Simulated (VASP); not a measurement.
# MgO (rocksalt type) (Fm-3m) in VASP: a series of runs, part 2 of 2

VASP 6.6.1. The steps go on from the part before.

### Step 5. Single point, r2SCAN (5.94 Å³/atom)

This run uses another cell than the first one, of 5.94 Å³/atom.

File POSCAR:

```
MgO
1.0
    0.0000000000      1.8115055383      1.8115055383
    1.8115055383      0.0000000000      1.8115055383
    1.8115055383      1.8115055383      0.0000000000
Mg O
1 1
Direct
    0.0000000000      0.0000000000      0.0000000000
    0.5000000000      0.5000000000      0.5000000000
```

File INCAR.step1:

```
  ALGO = Normal
  EDIFF = 1E-5
  ENCUT = 660
  GGA = PE
  GGA_COMPAT = F
  ISMEAR = -1
  LASPH = T
  LCHARG = F
  LREAL = F
  LWAVE = T
  NBANDS = 11
  NELM = 120
  PREC = Accurate
  SIGMA = 0.05
```

File INCAR.step2:

```
  ALGO = Normal
  EDIFF = 1E-6
  ENCUT = 660
  GGA_COMPAT = F
  ISIF = 2
  ISMEAR = -1
  ISTART = 1
  LASPH = T
  LCHARG = F
  LMIXTAU = T
  LREAL = F
  LWAVE = F
  METAGGA = R2SCAN
  NBANDS = 11
  NELM = 120
  PREC = Accurate
  SIGMA = 0.05
```

File KPOINTS:

```
k-points
0
Gamma
  15 15 15
```

Potentials or basis: VASP PAW PBE potentials, release 64 (Mg, O).

Launch:

```console
$ cat potpaw_PBE.64/Mg/POTCAR potpaw_PBE.64/O/POTCAR > POTCAR
$ cp INCAR.step1 INCAR
$ mpirun -np 1 vasp_std > vasp.out
$ cp INCAR.step2 INCAR
$ mpirun -np 1 vasp_std > vasp.out
```

OUTCAR:

```text
EDIFF = 1E-6
   ENCUT = 660
   ISIF = 2
   ISMEAR = -1
   ISTART = 1
   LASPH = T
   LREAL = F
   METAGGA = R2SCAN
   NELM = 120
   PREC = Accurate

 ion  position               nearest neighbor table
   1  0.000  0.000  0.000-   2 1.81   2 1.81   2 1.81   2 1.81   2 1.81   2 1.81
   2  0.500  0.500  0.500-   1 1.81   1 1.81   1 1.81   1 1.81   1 1.81   1 1.81

  LATTYP: Found a face centered cubic cell.
 ALAT       =     3.6230110766

  Lattice vectors:

 A1 = (   0.0000000000,   1.8115055383,   1.8115055383)
 A2 = (   1.8115055383,   0.0000000000,   1.8115055383)
 A3 = (   1.8115055383,   1.8115055383,   0.0000000000)

Analysis of symmetry for initial positions (statically):
=====================================================================
 Subroutine PRICEL returns:
 Original cell was already a primitive cell.

 Routine SETGRP: Setting up the symmetry group for a
 face centered cubic supercell.

 Subroutine GETGRP returns: Found 48 space group operations
 (whereof 48 operations were pure point group operations)
 out of a pool of 48 trial point group operations.

The static configuration has the point symmetry O_h .

Analysis of symmetry for dynamics (positions and initial velocities):
=====================================================================
 Subroutine PRICEL returns:
 Original cell was already a primitive cell.

 Routine SETGRP: Setting up the symmetry group for a
 face centered cubic supercell.

 Subroutine GETGRP returns: Found 48 space group operations
 (whereof 48 operations were pure point group operations)
 out of a pool of 48 trial point group operations.

The dynamic configuration has the point symmetry O_h .

 Subroutine INISYM returns: Found 48 space group operations
 (whereof 48 operations are pure point group operations),
 and found     1 'primitive' translations

----------------------------------------------------------------------------------------

                                     Primitive cell

  volume of cell :      11.8891

  direct lattice vectors                    reciprocal lattice vectors
     0.000000000  1.811505538  1.811505538    -0.276013509  0.276013509  0.276013509
     1.811505538  0.000000000  1.811505538     0.276013509 -0.276013509  0.276013509
     1.811505538  1.811505538  0.000000000     0.276013509  0.276013509 -0.276013509

  length of vectors
     2.561855701  2.561855701  2.561855701     0.478069421  0.478069421  0.478069421

  position of ions in fractional coordinates (direct lattice)
     0.000000000  0.000000000  0.000000000
     0.500000000  0.500000000  0.500000000

  ion indices of the primitive-cell ions
   primitive index   ion index
                 1           1
                 2           2

----------------------------------------------------------------------------------------

 KPOINTS: k-points

Automatic generation of k-mesh.
 Grid dimensions read from file:
 generate k-points for:   15   15   15

 Generating k-lattice:

  Cartesian coordinates                     Fractional coordinates (reciprocal lattice)
    -0.018400901  0.018400901  0.018400901     0.066666667  0.000000000  0.000000000
     0.018400901 -0.018400901  0.018400901     0.000000000  0.066666667  0.000000000
     0.018400901  0.018400901 -0.018400901     0.000000000  0.000000000  0.066666667

  Length of vectors
     0.031871295  0.031871295  0.031871295

  Shift w.r.t. Gamma in fractional coordinates (k-lattice)
     0.000000000  0.000000000  0.000000000

 Subroutine IBZKPT returns following result:
 ===========================================

 Found    120 irreducible k-points:

 Following reciprocal coordinates:
            Coordinates               Weight
  0.000000  0.000000  0.000000      1.000000
  0.066667  0.000000  0.000000      8.000000
  0.133333  0.000000  0.000000      8.000000
  0.200000  0.000000  0.000000      8.000000
  0.266667  0.000000  0.000000      8.000000
  0.333333  0.000000  0.000000      8.000000
[... 16 lines left out ...]
  0.133333  0.133333  0.000000      6.000000
  0.200000  0.133333  0.000000     24.000000
 [... further k-points ...]
   k-points           NKPTS =    120   k-points in BZ     NKDIM =    120   number of bands    NBANDS=     11
   number of dos      NEDOS =    301   number of ions     NIONS =      2
   total plane-waves  NPLWV =  13824
   dimension x,y,z NGX =    24 NGY =   24 NGZ =   24
   dimension x,y,z NGXF=    48 NGYF=   48 NGZF=   48
   ions per type =               1   1
   NGX,Y,Z   is equivalent  to a cutoff of  15.57, 15.57, 15.57 a.u.
   NGXF,Y,Z  is equivalent  to a cutoff of  31.15, 31.15, 31.15 a.u.
 SYSTEM =  unknown system
   PREC   = accura    normal or accurate (medium, high low for compatibility)
   ISTART =      1    job   : 0-new  1-cont  2-samecut
   ICHARG =      0    charge: 1-file 2-atom 10-const
   ISPIN  =      1    spin polarized calculation?
   LNONCOLLINEAR =      F non collinear calculations
   LSORBIT =      F    spin-orbit coupling
   LASPH  =      T    aspherical Exc in radial PAW
   ENCUT  =  660.0 eV  48.51 Ry    6.96 a.u.   5.37  5.37  5.37*2*pi/ulx,y,z
   NELM   =    120;   NELMIN=  2; NELMDL=  0     # of ELM steps
   EDIFF  = 0.1E-05   stopping-criterion for ELM
   LREAL  =      F    real-space projection
   EDIFFG = 0.1E-04   stopping-criterion for IOM
   NSW    =      0    number of steps for IOM
   IBRION =     -1    ionic relax: 0-MD 1-quasi-New 2-CG
   NFREE  =      0    steps in history (QN), initial steepest desc. (CG)
   ISIF   =      2    stress and relaxation
   ISYM   =      2    0-nonsym 1-usesym 2-fastsym
   POTIM  = 0.5000    time-step for ionic-motion
   TEBEG  =    0.0;   TEEND  =   0.0 temperature during run
   PSTRESS=    0.0 pullay stress
   NELECT =       8.0000    total number of electrons
   NUPDOWN=      -1.0000    fix difference up-down
   EMIN   =  10.00;   EMAX   =-10.00  energy-range for DOS
   EFERMI =   0.00;   METHOD = LEGACY
   ISMEAR =    -1;   SIGMA  =   0.05  broadening in eV -4-tet -1-fermi 0-gaus
   EFERMI_NEDOS =   21; number of points for ismear=-14 and -15
   IALGO  =     38    algorithm
   IMIX   =      4    mixing-type and parameters
     AMIX     =   0.40;   BMIX     =  1.00
     AMIX_MAG =   1.60;   BMIX_MAG =  1.00
  volume/ion in A,a.u.               =       5.94        40.12
  Fermi-wavevector in a.u.,A,eV,Ry     =   1.434570  2.710945 28.000679  2.057992
  Thomas-Fermi vector in A             =   2.553964
   LORBIT       =      0    0 simple, 1 ext, 2 COOP (PROOUT), +10 PAW based schemes
   METAGGA = R2SCAN    functional components
   LHFCALC =     F    Hartree Fock is set to
   AEXX    =    0.0000 exact exchange contribution
   IVDW    =     0    specifies the selected vdW correction
   LEPSILON=     F    determine dielectric tensor
   LRPA    =     F    only Hartree local field effects (RPA)
 non-spin polarized calculation
  energy-cutoff  :      660.00
  volume of cell :       11.89
 maximum number of plane-waves:       471
 NGX is ok and might be reduce to    24

 number of electron       8.0000000 magnetization

 Free energy of the ion-electron system (eV)
  ---------------------------------------------------
  ext. energy  EPLUGINS =         0.00000000
  ---------------------------------------------------
  free energy    TOTEN  =       -13.52569206 eV

  energy without entropy =      -13.52569206  energy(sigma->0) =      -13.52569206

 E-fermi :   8.1262     XC(G=0): -14.1288

 val. band max:        7.0831517615   @ k =   0.0000   0.0000   0.0000
 cond. band min:      17.2950848152   @ k =   0.4667   0.4667   0.0000
 fundamental gap:     10.2119330537
 Fermi energy:         8.1261520202

 k-point     1 :       0.0000    0.0000    0.0000
  band No.  band energies     occupation
      1     -14.0985      2.00000
      2       7.0832      2.00000
      3       7.0832      2.00000
      4       7.0832      2.00000
      5      18.7204      0.00000
      6      26.4376      0.00000
      7      26.4376      0.00000
      8      26.4376      0.00000
      9      32.0804      0.00000
     10      34.4508      0.00000
     11      34.4508      0.00000
[... 309 lines left out ...]
 k-point    24 :       0.2000    0.1333    0.0000
  band No.  band energies     occupation
      1     -13.3091      2.00000
      2       4.7756      2.00000
      3       6.3887      2.00000
      4       6.4048      2.00000
      5      20.6639      0.00000
      6      22.3424      0.00000
      7      28.6600      0.00000
      8      28.7480      0.00000
      9      32.1588      0.00000
     10      35.5467      0.00000
     11      39.2015      0.00000

 [... further k-points ...]

------------------------ aborting loop because EDIFF is reached ----------------------------------------

  FORCE on cell =-STRESS in cart. coord.  units (eV):
  Direction    XX          YY          ZZ          XY          YZ          ZX
  --------------------------------------------------------------------------------------
  -------------------------------------------------------------------------------------
  Total       13.9575518     13.9575518     13.9575518      0.0000000      0.0000000     -0.0000000
  in kB     1880.9222222   1880.9222222   1880.9222222      0.0000000      0.0000000     -0.0000000
  external PRESSURE =    1880.9222222 kB  Pullay stress =       0.0000000 kB

 VOLUME and BASIS-vectors are now :
 -----------------------------------------------------------------------------
  energy-cutoff  :      660.00
  volume of cell :       11.89
      direct lattice vectors                 reciprocal lattice vectors
     0.000000000  1.811505538  1.811505538    -0.276013509  0.276013509  0.276013509
     1.811505538  0.000000000  1.811505538     0.276013509 -0.276013509  0.276013509
     1.811505538  1.811505538  0.000000000     0.276013509  0.276013509 -0.276013509

 POSITION                                       TOTAL-FORCE (eV/Angst)
 -----------------------------------------------------------------------------------
      0.00000      0.00000      0.00000         0.000000      0.000000      0.000000
      1.81151      1.81151      1.81151        -0.000000     -0.000000      0.000000
 -----------------------------------------------------------------------------------
    total drift:                               -0.000000     -0.000000      0.000000

  FREE ENERGIE OF THE ION-ELECTRON SYSTEM (eV)
  ---------------------------------------------------
  free  energy   TOTEN  =       -13.5256920573 eV

  energy  without entropy=      -13.5256920573  energy(sigma->0) =      -13.52569206
```

OSZICAR.step1:

```text
N       E                     dE             d eps       ncg     rms          rms(c)
DAV:   1     0.282740749577E+02    0.28274E+02   -0.58496E+03  2832   0.840E+02
DAV:   2    -0.104067469319E+02   -0.38681E+02   -0.38093E+02  3151   0.182E+02
DAV:   3    -0.110710239132E+02   -0.66428E+00   -0.66375E+00  3129   0.208E+01
DAV:   4    -0.110720966145E+02   -0.10727E-02   -0.10727E-02  2985   0.954E-01
DAV:   5    -0.110720987183E+02   -0.21038E-05   -0.21037E-05  3111   0.401E-02    0.855E+00
DAV:   6    -0.905223441862E+01    0.20199E+01   -0.73479E+00  2736   0.178E+01    0.213E+00
DAV:   7    -0.898639823194E+01    0.65836E-01   -0.21280E-01  3018   0.342E+00    0.134E+00
DAV:   8    -0.897122331195E+01    0.15175E-01   -0.14094E-02  2898   0.135E+00    0.118E-01
DAV:   9    -0.897106410607E+01    0.15921E-03   -0.33464E-04  3042   0.123E-01    0.644E-02
DAV:  10    -0.897104611079E+01    0.17995E-04   -0.20003E-04  2925   0.110E-01    0.167E-02
DAV:  11    -0.897104415022E+01    0.19606E-05   -0.10028E-05  1683   0.234E-02
   1 F= -.89710442E+01 E0= -.89710442E+01  d E =-.511162E-10
```

It took 87 s on 1 thread of Intel Xeon 8481C, shared host; peak memory 0.16 GiB.

What came out:

```yaml
Free_energy: -13.5257 eV
Pressure: 188.1 GPa
Band_gap_on_the_k_mesh: 10.21 eV (least direct gap 11.64 eV)
```

Levels at points of the mesh, in eV from the valence-band top:
```tsv
k point	band 1	band 2	band 3	band 4	band 5	band 6	band 7	band 8
(0.00, 0.00, 0.00)	-21.18	0.00	0.00	0.00	11.64	19.35	19.35	19.35
```

Caveat: the cell stands under pressure; the PAW data sets were made with another functional, which shifts forces and pressure a little; an odd mesh through Γ misses points on the zone boundary, where band edges can lie.

### Step 6. Summary

```csv
cell,gap on the mesh (eV),pressure (GPa)
"a = 2.760 Å, angles 60.0°, 2 atoms",8.28,57.7
"a = 2.849 Å, angles 60.0°, 2 atoms",7.08,26.3
"a = 2.562 Å, angles 60.0°, 2 atoms",10.21,188.1
```

Alike in all rows: task single point; level r2SCAN; potentials or basis VASP PAW PBE potentials, release 64 (Mg, O); no spin polarisation; k mesh 15 × 15 × 15; cutoff (eV) 660; smearing fermi-dirac 0.05 eV.

Caveats: the cell stands under pressure; the PAW data sets were made with another functional, which shifts forces and pressure a little; an odd mesh through Γ misses points on the zone boundary, where band edges can lie.

Total energies depend on the potentials used, so only differences within one code and one set of settings carry meaning.
